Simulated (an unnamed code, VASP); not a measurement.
C: VASP beside the unnamed code

```xyz
2
Lattice="0.0000 1.6825 1.8981 1.6825 0.0000 1.8981 1.6825 1.6825 0.0000" Properties=species:S:1:pos:R:3 pbc="T T T"
C     1.6825    1.6825    1.8981
C     2.5237    2.5237    2.8472
```

Alike in both runs: task single point; functional LDA; k mesh 12 × 12 × 12; occupations gaussian, width 0.05 eV; no spin polarisation.

|  | VASP | unnamed code |
| --- | --- | --- |
| version | VASP 6.6.1 | unnamed code |
| potentials or method | VASP PAW LDA potentials, release 64 (C_h), cutoff 910 eV | scalar-relativistic, plane waves, PAW |
| valence electrons in the cell | 8 | 8 |

The unnamed code gave:

- gap on the k mesh at the Fermi level (eV): 2.72
- least direct gap on the mesh (eV): 4.62

Task: Estimate VASP's values.

Result: gap on the k mesh at the Fermi level (eV): 2.71; least direct gap on the mesh (eV): 4.62.

LDA's correlation is that of Perdew and Zunger in VASP and of Perdew and Wang (1992) in the unnamed code.

Noted on VASP's run: the cutoff is short for stress, so the pressure is rough.

Cost of the runs:

- unnamed code: 1.1 s of wall time on 1 thread of an Arm Neoverse V2, started by `dft run input.yaml --threads 1 --pin off --max-ram 2048MiB --backend cpu --events-out ev --progress --plain --runs-dir out`.

Each time is that of a single run on a shared host, so it is rough. A run may also have computed things that aren't shown. The unnamed code was a development build. These times show the scale of the cost.
